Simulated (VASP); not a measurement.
A run of VASP 6.6.1 is set up as follows.

The input POSCAR:

```
Cl
1.0
    3.8893153256      0.0000000000      0.0000000000
   -1.9446576628      3.3682458753      0.0000000000
    0.0000000000      0.0000000000      6.6104142990
Cl
3
Direct
    0.0858975948      0.0000000000      0.3333333333
    0.0000000000      0.0858975948      0.6666666667
    0.9141024052      0.9141024052      0.0000000000
```

The input INCAR.step1:

```
  ALGO = Normal
  EDIFF = 1E-4
  ENCUT = 520
  GGA = PE
  ISMEAR = 0
  LASPH = True
  LCHARG = False
  LREAL = False
  LWAVE = True
  NBANDS = 18
  NELM = 100
  PREC = Accurate
  SIGMA = 0.1
```

Contents of INCAR.step2:

```
  ALGO = Normal
  EDIFF = 1E-6
  ENCUT = 520
  ISIF = 2
  ISMEAR = 0
  ISTART = 1
  LASPH = True
  LCHARG = True
  LELF = True
  LMIXTAU = True
  LREAL = False
  LVHAR = True
  LWAVE = False
  METAGGA = R2SCAN
  NBANDS = 18
  NELM = 100
  PREC = Accurate
  SIGMA = 0.1
```

The input KPOINTS:

```
k-points
0
Gamma
  15 15 8
```

Potentials or basis: VASP PAW PBE potentials, release 64 (Cl).

Launch:

```console
$ cat potpaw_PBE.64/Cl/POTCAR > POTCAR
$ cp INCAR.step1 INCAR
$ mpirun -np 1 vasp_std > vasp.out
$ cp INCAR.step2 INCAR
$ mpirun -np 1 vasp_std > vasp.out
```

Task: Estimate the largest force.

Result: 0.020 eV/Å.

Task: Estimate the pressure.

Result: -0.3 GPa.

Forces in eV/Å, atoms in the order of the input:
```
Cl  -0.020  0.000  0.000
Cl   0.010 -0.017  0.000
Cl   0.010  0.017  0.000
```

Caveat: the PAW data sets were made with another functional, which shifts forces and pressure a little; an odd number of electrons without spin polarisation forces a metal; a magnetic or distorted state may lie lower.

Cost: the r2SCAN single point behind this (3 atoms in its input) needed 18 min (wall time) on one MPI rank of Intel Xeon Platinum 8259CL (Skylake/Cascade Lake). The host was shared with other jobs, which can slow a run.
